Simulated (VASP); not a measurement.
# Ta2N: single point with LDA

The system is Ta2N.

```
Ta N
1.0
     2.97791    0.00000    0.00000
    -1.48896    2.57895    0.00000
     0.00000    0.00000    4.65594
Ta N
2 1
Direct
  0.66667 0.33333 0.74669
  0.33333 0.66667 0.25331
  0.00000 0.00000 0.00000
```

| Item | Value |
| --- | --- |
| Program | VASP 6.6.1 |
| Task | single point |
| Functional | LDA |
| Potentials or basis | VASP PAW LDA potentials, release 64 (Ta_pv, N) |
| Cutoff | 520 eV |
| k mesh | 18 × 18 × 10 |
| Occupations | gaussian, width 0.15 eV |
| Spin | no spin polarisation |

```yaml
Pressure: 33.8 GPa
Largest_force: 0.771 eV/Å
Band_gap_on_the_k_mesh: zero (an odd number of electrons rules out a gap without spin polarisation)
```

Forces in eV/Å, atoms in the order of the input:
```
Ta   0.000  0.000 -0.771
Ta   0.000  0.000  0.771
N    0.000  0.000  0.000
```

Levels at points of the mesh, in eV from the Fermi level:
```
           k point  band 9  band 10  band 11  band 12  band 13  band 14  band 15  band 16  band 17  band 18
(0.00, 0.00, 0.00)   -6.80    -6.80    -4.60    -0.79    -0.31    -0.31     0.30     0.30     0.41     1.42
(0.50, 0.00, 0.00)   -7.06    -7.04    -5.25    -2.62    -1.14     2.17     2.31     4.44     4.77     5.16
(0.00, 0.00, 0.50)   -7.01    -7.01    -3.08    -2.56    -1.35    -1.35     2.13     2.70     2.70     2.85
(0.50, 0.00, 0.50)   -7.32    -6.69    -3.76    -2.01    -1.94    -0.16     0.92     3.91     4.16     4.83
```

It took 2.6 min on 1 thread of Intel(R) Xeon(R) Platinum 8259CL CPU @ 2.50GHz (Skylake/Cascade Lake), with other jobs on the host, peak memory 0.31 GiB.

Caveat: the cell stands under pressure; spin-orbit coupling is left out, which moves the levels of the heavy elements.
